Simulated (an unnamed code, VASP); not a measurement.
Two plane-wave programs on Al

```
Al
1.0
     2.81245    0.00000    0.00000
    -1.40623    2.43566    0.00000
     0.00000    0.00000    4.86685
Al
2
Direct
  0.66667 0.33333 0.75000
  0.33333 0.66667 0.25000
```

Alike in both runs: task single point; functional LDA; k mesh 12 × 12 × 6; no spin polarisation.

```csv
,VASP,unnamed code
version,VASP 6.6.1,unnamed code
potentials or method,"VASP PAW LDA potentials, release 64 (Al), cutoff 500 eV","plane waves, PAW"
occupations,"methfessel-paxton of order 1, width 0.1 eV",cold
valence electrons in the cell,6,6
```

VASP gave:

```
gap on the k mesh at the Fermi level (eV)                     : none
pressure (GPa)                                                : -3.2
traceless stress, the component that is largest in VASP (GPa) : -2.24
```

Question: Which values does the unnamed code return?

Answer: gap on the k mesh at the Fermi level (eV): none; pressure (GPa): -3.3; traceless stress, the component that is largest in VASP (GPa): -2.03.

LDA's correlation is that of Perdew and Zunger in VASP and of Perdew and Wang (1992) in the unnamed code. A gap of «none» marks a metal or a gap that the smearing closes.
